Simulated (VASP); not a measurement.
# Ta in VASP: relaxation of the atoms with PBE

Aim: the relaxation of the atoms of Ta with PBE.

Everything below comes from runs of VASP 6.6.1. Logs are shortened: lines on timing, memory, paths and dates and some standing lists are left out, and cuts for length are marked.

## (1) The cell of the first run

The cell holds a slab with vacuum, 7 atoms: a = 3.319 Å, b = 3.319 Å, c = 24.956 Å, α = 90.00°, β = 90.00°, γ = 90.00°.

## (2) Relaxation of the atoms, PBE

INCAR

```
PREC = Accurate
ENCUT = 520
EDIFF = 1E-6
ISMEAR = 0
SIGMA = 0.1
LREAL = False
LASPH = True
NELM = 100
ALGO = Normal
ISIF = 2
LWAVE = False
LCHARG = False
LDIPOL = True
IDIPOL = 3
DIPOL = 0.5 0.5 0.500
GGA = PE
IBRION = 2
NSW = 80
EDIFFG = -0.02
KPAR = 2
```

KPOINTS

```
regular mesh
0
Gamma
  10 10 1
```

POSCAR

```
Ta
1.0
    3.3187896405      0.0000000000      0.0000000000
    0.0000000000      3.3187896405      0.0000000000
    0.0000000000      0.0000000000     24.9563689214
Ta
7
Direct
    0.5000000000      0.5000000000      0.3005244883
    0.0000000000      0.0000000000      0.3670163255
    0.5000000000      0.5000000000      0.4335081628
    0.0000000000      0.0000000000      0.5000000000
    0.5000000000      0.5000000000      0.5664918372
    0.0000000000      0.0000000000      0.6329836745
    0.5000000000      0.5000000000      0.6994755117
```

Potentials or basis: VASP PAW PBE potentials, release 64 (Ta_pv).

The run is started by

```console
$ cat potpaw_PBE.64/Ta_pv/POTCAR > POTCAR
$ mpirun -np 2 vasp_std > vasp.out
```

OUTCAR:

```text
PREC = Accurate
   ENCUT = 520
   EDIFF = 1E-6
   ISMEAR = 0
   LREAL = False
   LASPH = True
   NELM = 100
   ISIF = 2
   GGA = PE
   IBRION = 2
   NSW = 80
   EDIFFG = -0.02

 ion  position               nearest neighbor table
   1  0.500  0.500  0.301-   2 2.87   2 2.87   2 2.87   2 2.87   3 3.32
   2  0.000  0.000  0.367-   1 2.87   1 2.87   1 2.87   1 2.87   3 2.87   3 2.87   3 2.87   3 2.87
                             4 3.32
   3  0.500  0.500  0.434-   4 2.87   4 2.87   4 2.87   4 2.87   2 2.87   2 2.87   2 2.87   2 2.87
                             5 3.32   1 3.32
   4  0.000  0.000  0.500-   3 2.87   5 2.87   3 2.87   5 2.87   3 2.87   5 2.87   3 2.87   5 2.87
                             2 3.32   6 3.32
   5  0.500  0.500  0.566-   4 2.87   4 2.87   4 2.87   4 2.87   6 2.87   6 2.87   6 2.87   6 2.87
                             3 3.32   7 3.32
   6  0.000  0.000  0.633-   7 2.87   7 2.87   7 2.87   7 2.87   5 2.87   5 2.87   5 2.87   5 2.87
                             4 3.32
   7  0.500  0.500  0.699-   6 2.87   6 2.87   6 2.87   6 2.87   5 3.32

  LATTYP: Found a simple tetragonal cell.
 ALAT       =     3.3187896405
 C/A-ratio  =     7.5197200259

  Lattice vectors:

 A1 = (   3.3187896405,   0.0000000000,   0.0000000000)
 A2 = (   0.0000000000,   3.3187896405,   0.0000000000)
 A3 = (   0.0000000000,   0.0000000000,  24.9563689214)

Analysis of symmetry for initial positions (statically):
=====================================================================
 Subroutine PRICEL returns:
 Original cell was already a primitive cell.

 Routine SETGRP: Setting up the symmetry group for a
 simple tetragonal supercell.

 Subroutine GETGRP returns: Found 16 space group operations
 (whereof 16 operations were pure point group operations)
 out of a pool of 16 trial point group operations.

The static configuration has the point symmetry D_4h.

Analysis of symmetry for dynamics (positions and initial velocities):
=====================================================================
 Subroutine PRICEL returns:
 Original cell was already a primitive cell.

 Routine SETGRP: Setting up the symmetry group for a
 simple tetragonal supercell.

 Subroutine GETGRP returns: Found 16 space group operations
 (whereof 16 operations were pure point group operations)
 out of a pool of 16 trial point group operations.

The dynamic configuration has the point symmetry D_4h.

 Subroutine INISYM returns: Found 16 space group operations
 (whereof 16 operations are pure point group operations),
 and found     1 'primitive' translations

----------------------------------------------------------------------------------------

                                     Primitive cell

  volume of cell :     274.8785

  direct lattice vectors                    reciprocal lattice vectors
     3.318789640  0.000000000  0.000000000     0.301314668  0.000000000  0.000000000
     0.000000000  3.318789640  0.000000000     0.000000000  0.301314668  0.000000000
     0.000000000  0.000000000 24.956368921     0.000000000  0.000000000  0.040069932

  length of vectors
     3.318789640  3.318789640 24.956368921     0.301314668  0.301314668  0.040069932

  position of ions in fractional coordinates (direct lattice)
     0.500000000  0.500000000  0.300524488
     0.000000000  0.000000000  0.367016326
     0.500000000  0.500000000  0.433508163
     0.000000000  0.000000000  0.500000000
     0.500000000  0.500000000  0.566491837
     0.000000000  0.000000000  0.632983674
     0.500000000  0.500000000  0.699475512

  ion indices of the primitive-cell ions
   primitive index   ion index
                 1           1
                 2           2
                 3           3
                 4           4
                 5           5
                 6           6
                 7           7

----------------------------------------------------------------------------------------

 KPOINTS: regular mesh

Automatic generation of k-mesh.
 Grid dimensions read from file:
 generate k-points for:   10   10    1

 Generating k-lattice:

  Cartesian coordinates                     Fractional coordinates (reciprocal lattice)
     0.030131467  0.000000000  0.000000000     0.100000000  0.000000000  0.000000000
     0.000000000  0.030131467  0.000000000     0.000000000  0.100000000  0.000000000
     0.000000000  0.000000000  0.040069932     0.000000000  0.000000000  1.000000000

  Length of vectors
     0.030131467  0.030131467  0.040069932

  Shift w.r.t. Gamma in fractional coordinates (k-lattice)
     0.000000000  0.000000000  0.000000000

 Subroutine IBZKPT returns following result:
 ===========================================

 Found     21 irreducible k-points:

 Following reciprocal coordinates:
            Coordinates               Weight
  0.000000  0.000000  0.000000      1.000000
  0.100000  0.000000  0.000000      4.000000
  0.200000  0.000000  0.000000      4.000000
  0.300000  0.000000  0.000000      4.000000
  0.400000  0.000000  0.000000      4.000000
  0.500000  0.000000  0.000000      2.000000
[... 13 lines left out ...]
  0.500000  0.400000  0.000000      4.000000
  0.500000  0.500000  0.000000      1.000000
   k-points           NKPTS =     21   k-points in BZ     NKDIM =     21   number of bands    NBANDS=     46
   number of dos      NEDOS =    301   number of ions     NIONS =      7
   total plane-waves  NPLWV = 150528
   dimension x,y,z NGX =    28 NGY =   28 NGZ =  192
   dimension x,y,z NGXF=    56 NGYF=   56 NGZF=  384
   ions per type =               7
   NGX,Y,Z   is equivalent  to a cutoff of  14.03, 14.03, 12.79 a.u.
   NGXF,Y,Z  is equivalent  to a cutoff of  28.05, 28.05, 25.58 a.u.
 SYSTEM =  unknown system
   PREC   = accura    normal or accurate (medium, high low for compatibility)
   ISTART =      0    job   : 0-new  1-cont  2-samecut
   ICHARG =      2    charge: 1-file 2-atom 10-const
   ISPIN  =      1    spin polarized calculation?
   LNONCOLLINEAR =      F non collinear calculations
   LSORBIT =      F    spin-orbit coupling
   LASPH  =      T    aspherical Exc in radial PAW
   ENCUT  =  520.0 eV  38.22 Ry    6.18 a.u.   6.17  6.17 46.40*2*pi/ulx,y,z
   NELM   =    100;   NELMIN=  2; NELMDL= -5     # of ELM steps
   EDIFF  = 0.1E-05   stopping-criterion for ELM
   LREAL  =      F    real-space projection
   EDIFFG = -.2E-01   stopping-criterion for IOM
   NSW    =     80    number of steps for IOM
   IBRION =      2    ionic relax: 0-MD 1-quasi-New 2-CG
   NFREE  =      1    steps in history (QN), initial steepest desc. (CG)
   ISIF   =      2    stress and relaxation
   ISYM   =      2    0-nonsym 1-usesym 2-fastsym
   POTIM  = 0.5000    time-step for ionic-motion
   TEBEG  =    0.0;   TEEND  =   0.0 temperature during run
   PSTRESS=    0.0 pullay stress
   NELECT =      77.0000    total number of electrons
   NUPDOWN=      -1.0000    fix difference up-down
   EMIN   =  10.00;   EMAX   =-10.00  energy-range for DOS
   EFERMI =   0.00;   METHOD = LEGACY
   ISMEAR =     0;   SIGMA  =   0.10  broadening in eV -4-tet -1-fermi 0-gaus
   EFERMI_NEDOS =   21; number of points for ismear=-14 and -15
   IALGO  =     38    algorithm
   IMIX   =      4    mixing-type and parameters
     AMIX     =   0.40;   BMIX     =  1.00
     AMIX_MAG =   1.60;   BMIX_MAG =  1.00
  volume/ion in A,a.u.               =      39.27       265.00
  Fermi-wavevector in a.u.,A,eV,Ry     =   1.071169  2.024216 15.611375  1.147404
  Thomas-Fermi vector in A             =   2.206902
   LORBIT       =      0    0 simple, 1 ext, 2 COOP (PROOUT), +10 PAW based schemes
   GGA     = PE    functional components
   LHFCALC =     F    Hartree Fock is set to
   AEXX    =    0.0000 exact exchange contribution
   IVDW    =     0    specifies the selected vdW correction
   LEPSILON=     F    determine dielectric tensor
   LRPA    =     F    only Hartree local field effects (RPA)
 conjugate gradient relaxation of ions
 non-spin polarized calculation
 Gauss-broadening in eV      SIGMA  =   0.10
  energy-cutoff  :      520.00
  volume of cell :      274.88
 maximum number of plane-waves:      7448
 NGX is ok and might be reduce to    28

--------------------------------------- Ionic step        1  -------------------------------------------

 number of electron      76.9999992 magnetization

 Free energy of the ion-electron system (eV)
  ---------------------------------------------------
  ext. energy  EPLUGINS =         0.00000000
  ---------------------------------------------------
  free energy    TOTEN  =       -78.96891290 eV

  energy without entropy =      -78.93948104  energy(sigma->0) =      -78.95419697

------------------------ aborting loop because EDIFF is reached ----------------------------------------

  FORCE on cell =-STRESS in cart. coord.  units (eV):
  Direction    XX          YY          ZZ          XY          YZ          ZX
  --------------------------------------------------------------------------------------
  -------------------------------------------------------------------------------------
  Total       -7.1508983     -7.1508983     -3.6476000      0.0000000      0.0000000      0.0000000
  in kB      -41.6802521    -41.6802521    -21.2606695      0.0000000      0.0000000      0.0000000
  external PRESSURE =     -34.8737246 kB  Pullay stress =       0.0000000 kB
[... 104 lines left out ...]
  FREE ENERGIE OF THE ION-ELECTRON SYSTEM (eV)
  ---------------------------------------------------
  free  energy   TOTEN  =       -79.2086725905 eV

  energy  without entropy=      -79.1701309105  energy(sigma->0) =      -79.18940175

 dipolmoment           0.000000      0.000000     -0.000000 electrons x Angstroem

[... ionic steps 4 to 9 ...]

--------------------------------------- Ionic step       10  -------------------------------------------

 number of electron      76.9999993 magnetization

------------------------ aborting loop because EDIFF is reached ----------------------------------------

  FORCE on cell =-STRESS in cart. coord.  units (eV):
  Direction    XX          YY          ZZ          XY          YZ          ZX
  --------------------------------------------------------------------------------------
  -------------------------------------------------------------------------------------
  Total       -2.3515573     -2.3515573     -0.1236822      0.0000000      0.0000000      0.0000000
  in kB      -13.7064597    -13.7064597     -0.7209034      0.0000000      0.0000000      0.0000000
  external PRESSURE =      -9.3779410 kB  Pullay stress =       0.0000000 kB
[... 67 lines left out ...]
  energy  without entropy=      -79.1967770050  energy(sigma->0) =      -79.21533625

--------------------------------------- Ionic step       12  -------------------------------------------

 number of electron      76.9999994 magnetization

 dipolmoment           0.000000      0.000000      0.000000 electrons x Angstroem

 Free energy of the ion-electron system (eV)
  ---------------------------------------------------
  ext. energy  EPLUGINS =         0.00000000
  ---------------------------------------------------
  free energy    TOTEN  =       -79.23422081 eV

  energy without entropy =      -79.19730403  energy(sigma->0) =      -79.21576242

 E-fermi :   0.7134     XC(G=0):  -6.7432

 val. band max:        0.6978232891   @ k =   0.4000   0.1000   0.0000
 cond. band min:       0.7245825549   @ k =   0.4000   0.2000   0.0000
 fundamental gap:      0.0267592658
 Fermi energy:         0.7133675714

 k-point     1 :       0.0000    0.0000    0.0000
  band No.  band energies     occupation
      1     -33.9942      2.00000
      2     -33.9937      2.00000
      3     -33.8228      2.00000
      4     -33.8228      2.00000
      5     -33.8223      2.00000
      6     -33.8223      2.00000
[... 1018 lines left out ...]
     45       3.2186      0.00000
     46       3.2246      0.00000

------------------------ aborting loop because EDIFF is reached ----------------------------------------

 vacuum level on the upper side and lower side of the slab       (xc-potential included)        -0.235        -0.235

  FORCE on cell =-STRESS in cart. coord.  units (eV):
  Direction    XX          YY          ZZ          XY          YZ          ZX
  --------------------------------------------------------------------------------------
  -------------------------------------------------------------------------------------
  Total       -2.2495742     -2.2495742     -0.0708170      0.0000000      0.0000000     -0.0000000
  in kB      -13.1120336    -13.1120336     -0.4127693      0.0000000      0.0000000     -0.0000000
  external PRESSURE =      -8.8789455 kB  Pullay stress =       0.0000000 kB

 VOLUME and BASIS-vectors are now :
 -----------------------------------------------------------------------------
  energy-cutoff  :      520.00
  volume of cell :      274.88
      direct lattice vectors                 reciprocal lattice vectors
     3.318789640  0.000000000  0.000000000     0.301314668  0.000000000  0.000000000
     0.000000000  3.318789640  0.000000000     0.000000000  0.301314668  0.000000000
     0.000000000  0.000000000 24.956368921     0.000000000  0.000000000  0.040069932
[... 13 lines left out ...]
  FREE ENERGIE OF THE ION-ELECTRON SYSTEM (eV)
  ---------------------------------------------------
  free  energy   TOTEN  =       -79.2342208104 eV

  energy  without entropy=      -79.1973040279  energy(sigma->0) =      -79.21576242

 reached required accuracy - stopping structural energy minimisation

 vacuum level on the upper side and lower side of the slab         4.277         4.277
```

It took 13 min on 2 MPI ranks of Intel Xeon 6975P-C (Granite Rapids), shared host; peak memory 0.52 GiB.

What came out:

```yaml
Free_energy: -79.2342 eV
Energy_gained_by_relaxing: 37.9 meV/atom
Ionic_steps: 12
Largest_force_after_relaxing: 0.005 eV/Å
Band_gap_on_the_k_mesh: zero (an odd number of electrons rules out a gap without spin polarisation)
```

Forces in eV/Å, atoms in the order of the input:
```
Ta   0.000  0.000  0.004
Ta   0.000  0.000  0.003
Ta   0.000  0.000 -0.005
Ta   0.000  0.000  0.000
Ta   0.000  0.000  0.005
Ta   0.000  0.000 -0.003
Ta   0.000  0.000 -0.004
```

The path:
```
step  energy change (eV)  largest force (eV/Å)  pressure (GPa)
   1              0.0000                1.2152           -3.49
   2             -0.1974                0.6342           -2.56
   3             -0.2398                0.3448           -1.74
   4             -0.2404                0.3223           -1.84
   5             -0.2553                0.1432           -1.65
   6             -0.2575                0.0898           -1.54
   7             -0.2595                0.0790           -1.45
   8             -0.2637                0.0488           -1.19
   9             -0.2636                0.0990           -0.66
  10             -0.2651                0.0439           -0.94
  11             -0.2650                0.0616           -0.82
  12             -0.2653                0.0046           -0.89
```

Final structure:
```
CELL_PARAMETERS angstrom
3.31879 0.00000 0.00000
0.00000 3.31879 0.00000
0.00000 0.00000 24.95637
ATOMIC_POSITIONS crystal
Ta 0.50000 0.50000 0.30693
Ta 0.00000 0.00000 0.36547
Ta 0.50000 0.50000 0.43218
Ta 0.00000 0.00000 0.50000
Ta 0.50000 0.50000 0.56782
Ta 0.00000 0.00000 0.63453
Ta 0.50000 0.50000 0.69307
```

Caveat: spin-orbit coupling is left out, which moves the levels of the heavy elements.

The gap in the log of VASP goes by the Fermi energy; the results here count the filled bands.